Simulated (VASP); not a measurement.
A run of VASP 6.6.1 is set up as follows.

File INCAR:

```
PREC = Accurate ; ENCUT = 500
EDIFF = 1E-7 ; ISMEAR = 0
SIGMA = 0.1 ; LREAL = F
LASPH = T ; NELM = 200
ALGO = Normal ; ISIF = 3
LWAVE = F ; LCHARG = F
GGA = PE ; IBRION = 2
NSW = 90 ; EDIFFG = -0.04
GGA_COMPAT = F ; NELMIN = 4
LMAXMIX = 6
```

KPOINTS

```
regular mesh
0
Gamma
  4 4 4
```

Contents of POSCAR:

```
Cs2NdSe
1.0
    5.1054359400      0.0000000000      0.0000000000
    0.0000000000      5.1054359400      0.0000000000
    0.0000000000      0.0000000000      6.9217938100
Cs Nd Se
2 1 1
Direct
    0.0000000000      0.0000000000      0.2298885500
    0.0000000000      0.0000000000      0.7701114500
    0.5000000000      0.5000000000      0.0000000000
    0.5000000000      0.5000000000      0.5000000000
```

Potentials or basis: VASP PAW PBE potentials, release 64 (Cs_sv, Nd_3, Se), 4f in core.

Command:

```bash
$ cat potpaw_PBE.64/Cs_sv/POTCAR potpaw_PBE.64/Nd_3/POTCAR potpaw_PBE.64/Se/POTCAR > POTCAR
$ mpirun -np 1 vasp_std > vasp.out
```

**Question.** Estimate the space group after relaxing (to 0.1 Å).

**Answer.** P4/mmm (No. 123).

**Question.** What does it give for the relaxed volume?

**Answer.** 43.94 Å³/atom.

**Question.** Estimate the relaxed cell.

**Answer.** a = 5.127 Å, b = 5.127 Å, c = 6.686 Å, α = 90.00°, β = 90.00°, γ = 90.00°.

**Question.** Estimate the band gap on the k mesh.

**Answer.** Zero (an odd number of electrons rules out a gap without spin polarisation).

Stress tensor (GPa, compression positive):
```
-0.14  0.00  0.00
 0.00 -0.14  0.00
 0.00  0.00  0.09
```

Caveat: spin-orbit coupling is left out, which moves the levels of the heavy elements; the 4f electrons are frozen in the core, so they carry no moment and show no levels; the run has no spin polarisation. With open d or f shells a metallic result of PBE can be an artefact of self-interaction; +U or a hybrid may open a gap.

Run time: the PBE cell relaxation behind this (4 atoms in its input) needed 5 min (wall time) on one MPI rank of Intel Xeon Platinum 8259CL (Skylake/Cascade Lake). The host was shared with other jobs.
